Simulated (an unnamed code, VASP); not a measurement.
**One calculation of Zr8N, two programs**

The input INCAR:

```
ALGO = Normal ; DIPOL = 0.5 0.5 0.329
EDIFF = 1E-7 ; ENCUT = 520
GGA = PE ; IDIPOL = 3
ISIF = 2 ; ISMEAR = 0
IVDW = 12 ; LASPH = True
LCHARG = False ; LDIPOL = True
LREAL = Auto ; LWAVE = False
NBANDS = 116 ; NELM = 60
PREC = Accurate ; SIGMA = 0.1
```

KPOINTS

```
k-points
0
Gamma
  6 6 1
```

The input POSCAR:

```
Zr8N
1.0
    6.3664247930      0.0000000000      0.0000000000
   -3.1832123965      5.5134856020      0.0000000000
    0.0000000000      0.0000000000     26.3387889958
Zr N
16 2
Direct
    0.3333333333      0.1666666667      0.1518672708
    0.3333333333      0.6666666667      0.1518672708
    0.8333333333      0.1666666667      0.1518672708
    0.8333333333      0.6666666667      0.1518672708
    0.1666666667      0.3333333333      0.2489701510
    0.1666666667      0.8333333333      0.2489701510
    0.6666666667      0.3333333333      0.2489701510
    0.6666666667      0.8333333333      0.2489701510
    0.3333333333      0.1666666667      0.3487109194
    0.3333333333      0.6666666667      0.3487109194
    0.8333333333      0.1666666667      0.3487109194
    0.8333333333      0.6666666667      0.3487109194
    0.1666666667      0.3333333333      0.4418877799
    0.1666666667      0.8333333333      0.4418877799
    0.6666666667      0.3333333333      0.4418877799
    0.6666666667      0.8333333333      0.4418877799
    0.1666666667      0.3333333333      0.5557882330
    0.1666666667      0.3333333333      0.5975517325
```

Input for the unnamed code:

```yaml
crystal:
  lattice:
    - [6.366424793, 0.0, 0.0]
    - [-3.1832123965, 5.513485602, 0.0]
    - [0.0, 0.0, 26.3387859015]
  atoms:
    - { symbol: Zr, position: [0.3333333333, 0.1666666667, 0.1518672886] }
    - { symbol: Zr, position: [0.3333333333, 0.6666666667, 0.1518672886] }
    - { symbol: Zr, position: [0.8333333333, 0.1666666667, 0.1518672886] }
    - { symbol: Zr, position: [0.8333333333, 0.6666666667, 0.1518672886] }
    - { symbol: Zr, position: [0.1666666667, 0.3333333333, 0.2489701804] }
    - { symbol: Zr, position: [0.1666666667, 0.8333333333, 0.2489701804] }
    - { symbol: Zr, position: [0.6666666667, 0.3333333333, 0.2489701804] }
    - { symbol: Zr, position: [0.6666666667, 0.8333333333, 0.2489701804] }
    - { symbol: Zr, position: [0.3333333333, 0.1666666667, 0.3487108088] }
    - { symbol: Zr, position: [0.3333333333, 0.6666666667, 0.3487108088] }
    - { symbol: Zr, position: [0.8333333333, 0.1666666667, 0.3487108088] }
    - { symbol: Zr, position: [0.8333333333, 0.6666666667, 0.3487108088] }
    - { symbol: Zr, position: [0.1666666667, 0.3333333333, 0.4418877144] }
    - { symbol: Zr, position: [0.1666666667, 0.8333333333, 0.4418877144] }
    - { symbol: Zr, position: [0.6666666667, 0.3333333333, 0.4418877144] }
    - { symbol: Zr, position: [0.6666666667, 0.8333333333, 0.4418877144] }
    - { symbol: "N", position: [0.1666666667, 0.3333333333, 0.5557881808] }
    - { symbol: "N", position: [0.1666666667, 0.3333333333, 0.5975516852] }
basis:
  ecutwfc: 420
kpoints:
  mp_grid: { grid: [6, 6, 1] }
hamiltonian:
  xc: pbe
  dispersion: d3bj
scf:
  occupations: { method: gaussian, width: 0.1 }
output:
  forces: true
  eigenvalues: true
efield:
  axis: 3
  dipole_correction: true
  ramp_width: 0.04
```

Alike in both runs: task single point; functional PBE; dispersion D3(BJ); k mesh 6 × 6 × 1; occupations gaussian, width 0.1 eV; no spin polarisation.

|  | VASP | unnamed code |
| --- | --- | --- |
| version | VASP 6.6.1 | unnamed code |
| potentials or method | VASP PAW PBE potentials, release 64 (Zr_sv, N) | scalar-relativistic, plane waves, PAW |
| plane-wave cutoff (eV) | 520 | 420 |
| valence electrons in the cell | 202 | 202 |

```tsv
	VASP	unnamed code	unnamed code less VASP
gap on the k mesh at the Fermi level (eV)	none	none	-
rms of the force components (eV/Å)	0.596	0.291	-0.3049
```

Atom by atom the forces differ by 0.344 eV/Å (rms over components). A gap of «none» marks a metal or a gap that the smearing closes.

Noted on VASP's run: the standard files for N, O and F lose accuracy on very short bonds.

Run times:

- unnamed code: 40 s of wall time on 4 threads of an Arm Neoverse N1, started by `dft run input.yaml --threads 4 --pin off --max-ram 12288MiB --backend cpu --events-out ev --progress --plain --runs-dir out`.

Each run was timed once on a shared host, so it is rough. A run may also have computed things that aren't shown. The unnamed code was a development build.
